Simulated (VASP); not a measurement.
Write the native input for VASP 6.6.1 that does the following.

```yaml
Task: single point
Functional: r2SCAN
Potentials_or_basis: VASP PAW PBE potentials, release 64 (Ba_sv, Ti_sv, O_h)
Cutoff: 1480 eV
k_mesh: 6 × 6 × 6
Occupations: gaussian, width 0.02 eV
Spin: no spin polarisation
Dipole_correction: no
Further_INCAR_settings: ALGO = Normal; EDIFF = 1e-06; NBANDS = 28
```

Crystal: BaTiO3.

```
Ba Ti O
1.0
     2.82767    1.63255    2.31773
    -2.82767    1.63255    2.31773
     0.00000   -3.26511    2.31773
Ba Ti O
1 1 3
Direct
  0.00184 0.00184 0.00184
  0.51425 0.51425 0.51425
  0.49024 0.49024 0.98213
  0.49024 0.98213 0.49024
  0.98213 0.49024 0.49024
```

The input as run:

POSCAR

```
BaTiO3
1.0
    2.8276681575      1.6325549719      2.3177316080
   -2.8276681575      1.6325549719      2.3177316080
    0.0000000000     -3.2651099438      2.3177316080
Ba Ti O
1 1 3
Direct
    0.0018350911      0.0018350911      0.0018350911
    0.5142508817      0.5142508817      0.5142508817
    0.4902409777      0.4902409777      0.9821320719
    0.4902409777      0.9821320719      0.4902409777
    0.9821320719      0.4902409777      0.4902409777
```

INCAR.step1

```
PREC = Accurate
ENCUT = 1480
ISMEAR = 0
SIGMA = 0.02
LREAL = False
LASPH = True
NELM = 120
NBANDS = 28
GGA = PE
ALGO = Normal
EDIFF = 1E-5
LWAVE = True
LCHARG = False
GGA_COMPAT = False
```

INCAR.step2

```
PREC = Accurate
ENCUT = 1480
EDIFF = 1E-6
ISMEAR = 0
SIGMA = 0.02
LREAL = False
LASPH = True
NELM = 120
ALGO = Normal
ISIF = 2
LWAVE = False
LCHARG = False
METAGGA = R2SCAN
LMIXTAU = True
NBANDS = 28
ISTART = 1
GGA_COMPAT = False
```

KPOINTS

```
Automatic mesh
0
Gamma
  6 6 6
```

Potentials or basis: VASP PAW PBE potentials, release 64 (Ba_sv, Ti_sv, O_h).

The run is started by

```bash
$ cat potpaw_PBE.64/Ba_sv/POTCAR potpaw_PBE.64/Ti_sv/POTCAR potpaw_PBE.64/O_h/POTCAR > POTCAR
$ cp INCAR.step1 INCAR
$ mpirun -np 1 vasp_std > vasp.out
$ cp INCAR.step2 INCAR
$ mpirun -np 1 vasp_std > vasp.out
```

It gave:

| Property | Result |
| --- | --- |
| Pressure | 3.6 GPa |
| Largest force | 0.125 eV/Å |
| Band gap on the k mesh | 2.76 eV (least direct gap 3.16 eV) |

Caveat: the cell stands under pressure; the PAW data sets were made with another functional, which shifts forces and pressure a little; spin-orbit coupling is left out, which moves the levels of the heavy elements.

It took 13 min on 1 thread of Intel(R) Xeon(R) Platinum 8488C (Sapphire Rapids), on a shared host, peak memory 0.57 GiB.
